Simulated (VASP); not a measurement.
Here is a VASP 6.6.1 calculation.

Contents of INCAR:

```
SYSTEM = Sc
PREC     = Accurate       ! precision mode
ENCUT    = 500            ! plane-wave cutoff, eV
EDIFF    = 1E-6           ! SCF threshold, eV
ISMEAR   = -1             ! smearing method
SIGMA    = 0.1            ! smearing width, eV
LREAL    = .False.        ! projectors in reciprocal space
LASPH    = .True.         ! aspherical terms in the spheres
NELM     = 200            ! most SCF steps
ALGO     = Normal         ! electronic algorithm
ISIF     = 2              ! what is computed and relaxed
LWAVE    = .False.        ! write WAVECAR
LCHARG   = .True.         ! write CHGCAR
ISPIN    = 2              ! spin polarisation
MAGMOM   = 0              ! initial moments
LORBIT   = 11             ! projections on sites
LMAXMIX  = 4              ! l up to which the mixer works
GGA      = PE             ! functional
LELF     = .True.         ! ELF
LVHAR    = .True.       
NBANDS   = 16             ! bands
GGA_COMPAT= .False.
```

The input KPOINTS:

```
Automatic mesh
0
Gamma
  8 8 8
  0 0 0
```

The input POSCAR:

```
Sc
1.0
    0.0000000000      2.4254240000      2.4254240000
    2.4254240000      0.0000000000      2.4254240000
    2.4254240000      2.4254240000      0.0000000000
Sc
1
Direct
    0.0000000000      0.0000000000      0.0000000000
```

Potentials or basis: VASP PAW PBE potentials, release 64 (Sc_sv).

Launch:

```sh
$ cat potpaw_PBE.64/Sc_sv/POTCAR > POTCAR
$ mpirun -np 1 vasp_std > vasp.out
```

Predict the pressure.

-5.7 GPa.

Estimate the net moment.

0.00 μB per cell.

Caveat: the cell stands under tension; no moment was typed at the start, so none could form.

Time and hardware: the PBE single point behind this took 57 s of wall time on one MPI rank of Intel Xeon 8259CL. The host was shared with other jobs.
